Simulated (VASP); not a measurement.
Here is a VASP 6.6.1 calculation.

INCAR

```
PREC = Accurate ; ENCUT = 500
EDIFF = 1E-6 ; ISMEAR = 0
SIGMA = 0.05 ; LREAL = F
LASPH = T ; NELM = 120
ALGO = Normal ; ISIF = 2
LWAVE = F ; LCHARG = T
LELF = T ; LVHAR = T
NBANDS = 21 ; GGA_COMPAT = F
```

KPOINTS

```
Automatic mesh
0
Gamma
  4 4 4
```

File POSCAR:

```
TlBi
1.0
    4.6072551481      0.0000000000      0.0000000000
    0.0000000000      4.6072551481      0.0000000000
    0.0000000000      0.0000000000      4.6072551481
Tl Bi
1 1
Direct
    0.0000000000      0.0000000000      0.0000000000
    0.5000000000      0.5000000000      0.5000000000
```

Potentials or basis: VASP PAW LDA potentials, release 64 (Tl_d, Bi_d).

Command:

```bash
$ cat potpaw_LDA.64/Tl_d/POTCAR potpaw_LDA.64/Bi_d/POTCAR > POTCAR
$ mpirun -np 1 vasp_std > vasp.out
```

What does it give for the band gap on the k mesh?

Zero (bands 14 and 15 overlap by 1.62 eV).

Predict the pressure.

-7.0 GPa.

Caveat: the cell stands under tension; spin-orbit coupling is left out, which moves the levels of the heavy elements.

Cost: the LDA single point behind this (2 atoms in its input) took 14 s of wall time on one MPI rank of Intel Xeon 8481C. The host was shared with other jobs, which can slow a run.
